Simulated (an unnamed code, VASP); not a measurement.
# Ni in VASP and in the unnamed code

```
Ni
1.0
    -2.98555    2.98590    1.23310
     2.98590   -2.98555    1.23310
     1.55446    1.55446   -1.23245
Ni
2
Direct
  0.00002 0.99998 0.00000
  0.74998 0.25002 0.50000
```

Alike in both runs: task single point; functional PBE; k mesh 17 × 17 × 16; occupations fermi-dirac, width 0.1 eV; no spin polarisation.

|  | VASP | unnamed code |
| --- | --- | --- |
| version | VASP 6.6.1 | unnamed code |
| potentials or method | VASP PAW PBE potentials, release 64 (Ni) | plane waves (420 eV) with PAW, scalar-relativistic |
| plane-wave cutoff (eV) | 520 | 420 |
| valence electrons in the cell | 20 | 36 |

|  | VASP | unnamed code | unnamed code less VASP |
| --- | --- | --- | --- |
| pressure (GPa) | -6.8 | -6.9 | -0.10 |
| traceless stress, the component that is largest in VASP (GPa) | 0.22 | 0.26 | +0.033 |

VASP's potentials hold 20 valence electrons a cell and the unnamed code's 36, so a difference there can come from the potentials and not from the codes.

Cost of the runs:

|  | VASP | unnamed code |
| --- | --- | --- |
| wall time | not given | 65 s |
| run on | 1 core | 1 thread |
| processor | AMD EPYC 9R14 (Zen 4) | Intel Xeon Platinum 8259CL (Skylake/Cascade Lake) |
| launch command | `mpirun -np 1 vasp_std > vasp.out` | `dft run input.yaml --threads 1 --pin off --max-ram 3584MiB --backend cpu --events-out ev --progress --plain --runs-dir out` |

Each run was timed once on a host shared with other jobs, which can slow it. A run may also have computed things that aren't shown. The unnamed code was a development build.
